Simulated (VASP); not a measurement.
## MnS: single point with PBEsol

Crystal: MnS.

```xyz
2
Lattice="0.0000 2.7322 2.7322 2.7322 0.0000 2.7322 2.7322 2.7322 0.0000" Properties=species:S:1:pos:R:3 pbc="T T T"
Mn    0.0000    0.0000    0.0000
S     4.0983    4.0983    4.0983
```

```
Program                : VASP 6.6.1
Task                   : single point
Functional             : PBEsol
Potentials or basis    : VASP PAW PBE potentials, release 64 (Mn_pv, S)
Cutoff                 : 520 eV
k mesh                 : 16 × 16 × 16
Occupations            : gaussian, width 0.15 eV
Spin                   : no spin polarisation
Dipole correction      : no
Further INCAR settings : ALGO = Normal; EDIFF = 1e-06; NBANDS = 16
```

```yaml
Pressure: -23.2 GPa
Band_gap_on_the_k_mesh: zero (an odd number of electrons rules out a gap without spin polarisation)
```

Levels at points of the mesh, in eV from the Fermi level:
| k point | band 6 | band 7 | band 8 | band 9 | band 10 | band 11 | band 12 | band 13 | band 14 | band 15 |
| --- | --- | --- | --- | --- | --- | --- | --- | --- | --- | --- |
| (0.00, 0.00, 0.00) | -3.71 | -3.71 | -0.43 | -0.43 | 2.16 | 2.28 | 2.28 | 2.28 | 7.06 | 7.06 |
| (0.50, 0.00, 0.00) | -3.55 | -3.55 | -0.30 | -0.30 | -0.25 | 1.21 | 1.21 | 4.25 | 7.59 | 7.59 |
| (0.50, 0.50, 0.00) | -3.46 | -3.46 | -0.94 | -0.17 | -0.06 | 0.18 | 0.18 | 4.27 | 5.82 | 10.41 |

It took 2.8 min on 1 thread of Intel Xeon 8259CL, with other jobs on the host, peak memory 0.23 GiB.

Caveat: the cell stands under tension; the PAW data sets were made with another functional, which shifts forces and pressure a little; an odd number of electrons without spin polarisation forces a metal; a magnetic or distorted state may lie lower; the run has no spin polarisation; semilocal functionals often make such compounds metallic where correlation or magnetic order opens a gap, which also shifts bond lengths. Spin polarisation is off, so any magnetic state and its effect on volume and gap are missing.
